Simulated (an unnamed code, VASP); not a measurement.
# One calculation of Ti, two programs

```
Ti
1.0
    -1.64100    1.76408    1.64100
     1.64100   -1.76408    1.64100
     1.64100    1.76408   -1.64100
Ti
1
Direct
  0.00000 0.00000 0.00000
```

Change from the starting cell: strain +0.0750 x Voigt [0, 1, 0, 0, 0, 0], atoms carried along.

Alike in both runs: task single point; functional r2SCAN; k mesh 20 × 20 × 20; occupations gaussian, width 0.15 eV; no spin polarisation.

|  | VASP | unnamed code |
| --- | --- | --- |
| version | VASP 6.6.1 | unnamed code |
| potentials or method | VASP PAW PBE potentials, release 64 (Ti_sv) | scalar-relativistic, plane waves, PAW |
| plane-wave cutoff (eV) | 520 | 500 |
| valence electrons in the cell | 12 | 12 |

The unnamed code gave:

```
gap on the k mesh at the Fermi level (eV)                     : none
pressure (GPa)                                                : -9.2
traceless stress, the component that is largest in VASP (GPa) : 1.78
```

Task: What did VASP give for the same quantities?

Result: gap on the k mesh at the Fermi level (eV): none; pressure (GPa): -8.9; traceless stress, the component that is largest in VASP (GPa): 1.80.

VASP's potentials were made for PBE, not for r2SCAN. A gap of «none» marks a metal or a gap that the smearing closes.

Time and hardware:

- unnamed code: 11 s of wall time on 1 thread of an AMD EPYC 7R43 (Zen 3), started by `dft run input.yaml --threads 1 --pin off --max-ram 2560MiB --backend cpu --events-out ev --progress --plain --runs-dir out`.

Each time is that of a single run on a host shared with other jobs, which can slow it. A run may also have computed things that aren't shown. The unnamed code was a development build.
